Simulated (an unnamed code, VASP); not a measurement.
**Two plane-wave programs on TaH5**

```
Ta H
1.0
     4.35121    0.00000    0.00000
    -2.17560    3.76825    0.00000
     0.00000    0.00000    3.63433
Ta H
1 5
Cartesian
  0.0000 0.0000 0.0000
  0.0000 2.5122 0.0000
  2.1756 1.2561 0.0000
  2.1756 0.0000 1.8172
  1.0878 1.8841 1.8172
  -1.0878 1.8841 1.8172
```

Change from the starting cell: species swapped into the YRh5 type (P6/mmm, No. 191).

Alike in both runs: task relaxation of cell and atoms; functional PBE; k mesh 6 × 6 × 6; occupations gaussian, width 0.1 eV; no spin polarisation.

|  | VASP | unnamed code |
| --- | --- | --- |
| version | VASP 6.6.1 | unnamed code |
| potentials or method | VASP PAW PBE potentials, release 64 (Ta_pv, H), cutoff 600 eV | scalar-relativistic, plane waves, PAW |
| valence electrons in the cell | 16 | 18 |

|  | VASP | unnamed code | unnamed code less VASP |
| --- | --- | --- | --- |
| gap on the k mesh at the Fermi level, each at its own relaxed structure (eV) | none | none | - |
| relaxed volume (Å³/atom) | 5.08 | 5.07 | -0.010 |
| relaxed cell length with the largest relative difference (Å) | 2.952 | 2.950 | -0.0022 |

A gap of «none» marks a metal or a gap that the smearing closes. VASP's potentials hold 16 valence electrons a cell and the unnamed code's 18, so a difference there can come from the potentials and not from the codes.

Spin-orbit coupling is off throughout. Noted on VASP's run: the volume moved by over 15 %.

Cost of the runs:

- unnamed code: 10 s of wall time on 1 thread of an Arm Neoverse V2, started by `dft run input.yaml --threads 1 --pin off --max-ram 2560MiB --backend cpu --events-out ev --progress --plain --runs-dir out`.

Each time is that of a single run on a shared host, so it is rough. The unnamed code's time covers its whole relaxation, of 8 steps. The unnamed code was a development build. These times show the scale of the cost.
